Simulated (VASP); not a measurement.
Be12HCl, 14 atoms in the cell. The cell holds a slab with vacuum, 14 atoms: a = 4.580 Å, b = 4.580 Å, c = 14.588 Å, α = 90.00°, β = 90.00°, γ = 60.00°. 

| Quantity | Value |
| --- | --- |
| Program | VASP 6.6.1 |
| Task | single point |
| Functional | r2SCAN |
| Potentials or basis | VASP PAW PBE potentials, release 64 (Be, Cl, H) |
| Cutoff | 580 eV |
| k mesh | 3 × 3 × 1 |
| Occupations | fermi-dirac, width 0.1 eV |
| Spin | no spin polarisation |
| Dipole correction | no |
| Further INCAR settings | ALGO = Normal; EDIFF = 1e-06; NBANDS = 29 |

Potentials or basis: VASP PAW PBE potentials, release 64 (Be, Cl, H).

Launch:

```sh
$ cat potpaw_PBE.64/Be/POTCAR potpaw_PBE.64/Cl/POTCAR potpaw_PBE.64/H/POTCAR > POTCAR
$ cp INCAR.step1 INCAR
$ mpirun -np 1 vasp_std > vasp.out
$ cp INCAR.step2 INCAR
$ mpirun -np 1 vasp_std > vasp.out
```

Hardware: 1 thread of AMD EPYC (Zen 3) (shared host).

Task: Estimate the wall time of this run.

Result: Run time: 7.7 min on 1 thread of AMD EPYC (Zen 3), with other jobs on the host, peak memory 0.39 GiB. Counts: k points 5.
